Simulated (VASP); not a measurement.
A run of VASP 6.6.1 is set up as follows.

File INCAR:

```
SYSTEM = CuSi16C16
PREC = Accurate
ENCUT = 520
EDIFF = 1E-6
ISMEAR = -1
SIGMA = 0.01
LREAL = Auto
LASPH = .TRUE.
NELM = 120
ALGO = Normal
ISIF = 2
LWAVE = .FALSE.
LCHARG = .FALSE.
GGA = PE
NELECT = 138.0
NBANDS = 92
GGA_COMPAT = .FALSE.
```

File KPOINTS:

```
Automatic mesh
0
G
  1 1 1
  0 0 0
```

File POSCAR:

```
CuSi16C16
1.0
    6.1879230296      0.0000000560      0.0000000000
   -3.0939615633      5.3588985123      0.0000000000
    0.0000000000      0.0000000000     10.1287833600
Si C Cu
16 16 1
Direct
    0.3364653424      0.1630818642      0.9480238449
    0.1660967697      0.3335641763      0.4392705375
   -0.0104437684     -0.0195699234      0.6808485017
   -0.0007007763     -0.0000948139      0.1925434895
    0.3365349102      0.6744666777      0.9480634969
    0.1678890937      0.8344826869      0.4379375786
   -0.0103951396      0.5102462621      0.6807846162
   -0.0006508133      0.5004160545      0.1925424946
    0.8253368918      0.1631464328      0.9480116268
    0.6652865927      0.3319089016      0.4378779367
    0.4995799691      0.0003850747      0.6877121701
    0.4994943995      0.0002851700      0.1945559393
    0.8327489629      0.6668682673      0.9434277500
    0.6652677565      0.8344607789      0.4379121824
    0.5193183851      0.5102293742      0.6807399662
    0.4996731007      0.5003652260      0.1925366346
    0.3395350074      0.1600578227      0.7481191673
    0.1660540150      0.3335087081      0.2512374234
   -0.0013181549     -0.0012887196      0.4981866578
   -0.0012155715     -0.0011194261      0.0035425857
    0.3396405731      0.6806786536      0.7480054242
    0.1663516990      0.8336846548      0.2507462252
   -0.0013186075      0.5010375475      0.4981500298
   -0.0011548708      0.5009018311      0.0035228516
    0.8193623356      0.1601772817      0.7481769574
    0.6660736478      0.3335020408      0.2507042528
    0.4995084876      0.0003184822      0.5008470058
    0.4994914411      0.0002718914      0.0077839109
    0.8327453620      0.6668699694      0.7524101619
    0.6660152914      0.8336252256      0.2507231079
    0.5009899323      0.5010228455      0.4981330579
    0.5006505303      0.5008457405      0.0035001784
    0.1663715648      0.3338415839      0.7957493792
```

Potentials or basis: VASP PAW PBE potentials, release 64 (Si, C, Cu).

The run is started by

```bash
$ cat potpaw_PBE.64/Si/POTCAR potpaw_PBE.64/C/POTCAR potpaw_PBE.64/Cu/POTCAR > POTCAR
$ mpirun -np 1 vasp_gam > vasp.out
```

Question: What does it give for the largest force?

Answer: 0.042 eV/Å.

Forces on the atoms (eV/Å):
```
Si   0.001  0.003 -0.004
Si   0.000  0.000  0.001
Si   0.002  0.001  0.009
Si  -0.001  0.007  0.001
Si   0.001 -0.001 -0.009
Si  -0.003 -0.002  0.002
Si   0.002  0.000  0.010
Si   0.004 -0.004  0.000
Si   0.000  0.002 -0.003
Si   0.001  0.000  0.003
Si   0.001  0.000  0.015
Si  -0.001  0.001  0.001
Si  -0.003 -0.002 -0.001
Si   0.000  0.001  0.002
Si  -0.002 -0.001  0.014
Si  -0.003 -0.003 -0.001
C    0.024 -0.013 -0.008
C    0.004  0.001 -0.004
C    0.003  0.008  0.003
C    0.001  0.009 -0.016
C   -0.001  0.028 -0.006
C   -0.003  0.000 -0.004
C    0.007 -0.006 -0.002
C    0.003 -0.002 -0.016
C   -0.034 -0.017 -0.010
C    0.001 -0.001 -0.005
C    0.004  0.002 -0.004
C   -0.002  0.002  0.013
C    0.001  0.000 -0.013
C    0.004  0.001 -0.003
C   -0.005 -0.007  0.002
C   -0.004 -0.006 -0.010
Cu  -0.002 -0.001  0.042
```

Caveat: the k points lie up to 1.17 Å⁻¹ apart, too coarse for converged energies, forces and pressures; the cell carries a net charge on a neutralising background, which shifts energy and pressure.

Timing: the PBE single point behind this (33 atoms in its input) took 2.6 min (wall time) on one MPI rank of Intel Xeon 8481C. The host was shared, so the time is rough.
